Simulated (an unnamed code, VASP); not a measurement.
**Na2Cl in VASP and in the unnamed code**

```
Na Cl
1.0
     1.91231    1.10408    6.56121
    -1.91231    1.10408    6.56121
     0.00000   -2.20815    6.56121
Na Cl
2 1
Direct
  0.75393 0.75393 0.75393
  0.24607 0.24607 0.24607
  0.00000 0.00000 0.00000
```

Alike in both runs: task single point; functional LDA; k mesh 12 × 12 × 12; occupations gaussian, width 0.1 eV; no spin polarisation.

|  | VASP | unnamed code |
| --- | --- | --- |
| version | VASP 6.6.1 | unnamed code |
| potentials or method | VASP PAW LDA potentials, release 64 (Na_pv, Cl) | scalar-relativistic, plane waves, PAW |
| plane-wave cutoff (eV) | 520 | 420 |
| valence electrons in the cell | 21 | 25 |

The unnamed code gave:

| Item | Value |
| --- | --- |
| gap on the k mesh at the Fermi level (eV) | none |
| pressure (GPa) | -0.9 |
| traceless stress, the component that is largest in VASP (GPa) | -0.05 |
| rms of the force components (eV/Å) | 0.070 |

Q: Estimate VASP's values.

A: gap on the k mesh at the Fermi level (eV): none; pressure (GPa): -1.0; traceless stress, the component that is largest in VASP (GPa): -0.05; rms of the force components (eV/Å): 0.069.

LDA's correlation is that of Perdew and Zunger in VASP and of Perdew and Wang (1992) in the unnamed code. Atom by atom the forces differ by 0.002 eV/Å (rms over components). A gap of «none» marks a metal or a gap that the smearing closes. VASP's potentials hold 21 valence electrons a cell and the unnamed code's 25, so a difference there can come from the potentials and not from the codes.

How long it took:

|  | VASP | unnamed code |
| --- | --- | --- |
| wall time | not given | 104 s |
| run on | 1 core | 1 thread |
| processor | AMD EPYC 9R45 (Zen 5) | Arm Neoverse N1 |
| launch command | `mpirun -np 1 vasp_std > vasp.out` | `dft run input.yaml --threads 1 --pin off --max-ram 2560MiB --backend cpu --events-out ev --progress --plain --runs-dir out` |

Each run was timed once on a host shared with other jobs, which can slow it. A time includes anything else that the run computed. The unnamed code was a development build. These times show the scale of the cost.
